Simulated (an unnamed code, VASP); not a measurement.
One calculation of AsS3, two programs

INCAR

```
SYSTEM = AsS3
PREC = Accurate ; ENCUT = 600
EDIFF = 1E-6 ; ISMEAR = 0
SIGMA = 0.1 ; LREAL = .FALSE.
LASPH = .TRUE. ; NELM = 60
ALGO = Normal ; ISIF = 3
LWAVE = .FALSE. ; LCHARG = .FALSE.
GGA = PE ; IBRION = 2
NSW = 90 ; EDIFFG = -0.04
```

Contents of KPOINTS:

```
regular mesh
0
G
  4 4 4
  0 0 0
```

The input POSCAR:

```
AsS3
1.0
    4.3450338300      0.0000000000      0.0000000000
    0.0000000000      4.3450338300      0.0000000000
    0.0000000000      0.0000000000      4.3450338300
As S
1 3
Direct
    0.0000000000      0.0000000000      0.0000000000
    0.0000000000      0.5000000000      0.5000000000
    0.5000000000      0.0000000000      0.5000000000
    0.5000000000      0.5000000000      0.0000000000
```

Input for the unnamed code:

```yaml
crystal:
  lattice:
    - [4.34503383, 0.0, 0.0]
    - [0.0, 4.34503383, 0.0]
    - [0.0, 0.0, 4.34503383]
  atoms:
    - { symbol: As, position: [0.0, 0.0, 0.0] }
    - { symbol: S, position: [0.0, 0.5, 0.5] }
    - { symbol: S, position: [0.5, 0.0, 0.5] }
    - { symbol: S, position: [0.5, 0.5, 0.0] }
basis:
  ecutwfc: 420
kpoints:
  mp_grid: { grid: [4, 4, 4] }
hamiltonian:
  xc: pbe
scf:
  occupations: { method: gaussian, width: 0.1 }
  lower_state_search: "off"
output:
  forces: true
  stress: true
  eigenvalues: true
relax:
  adjacent_minimum: "off"
  f_tol: 0.04
  max_steps: 70
  cell: { stress_tol: 0.4 }
```

Alike in both runs: task relaxation of cell and atoms; functional PBE; k mesh 4 × 4 × 4; occupations gaussian, width 0.1 eV; no spin polarisation.

|  | VASP | unnamed code |
| --- | --- | --- |
| version | VASP 6.6.1 | unnamed code |
| potentials or method | VASP PAW PBE potentials, release 64 (As, S), cutoff 600 eV | scalar-relativistic, plane waves, PAW |
| valence electrons in the cell | 23 | 33 |

```csv
,VASP,unnamed code,unnamed code less VASP
"gap on the k mesh at the Fermi level, each at its own relaxed structure (eV)",none,none,-
relaxed volume (Å³/atom),17.06,17.10,+0.042
relaxed cell length with the largest relative difference (Å),4.086,4.090,+0.0034
```

A gap of «none» marks a metal or a gap that the smearing closes. VASP's potentials hold 23 valence electrons a cell and the unnamed code's 33, so a difference there can come from the potentials and not from the codes.

The k mesh is coarse, so the values compare programs but aren't converged. Noted on VASP's run: the volume moved by over 15 %.

Cost of the runs:

- unnamed code: 5.2 s of wall time on 1 thread of an Arm Neoverse V2, started by `dft run input.yaml --threads 1 --pin off --max-ram 2560MiB --backend cpu --events-out ev --progress --plain --runs-dir out`.

Each time is that of a single run on a host shared with other jobs, which can slow it. The unnamed code's time covers its whole relaxation, of 5 steps. The unnamed code was a development build.
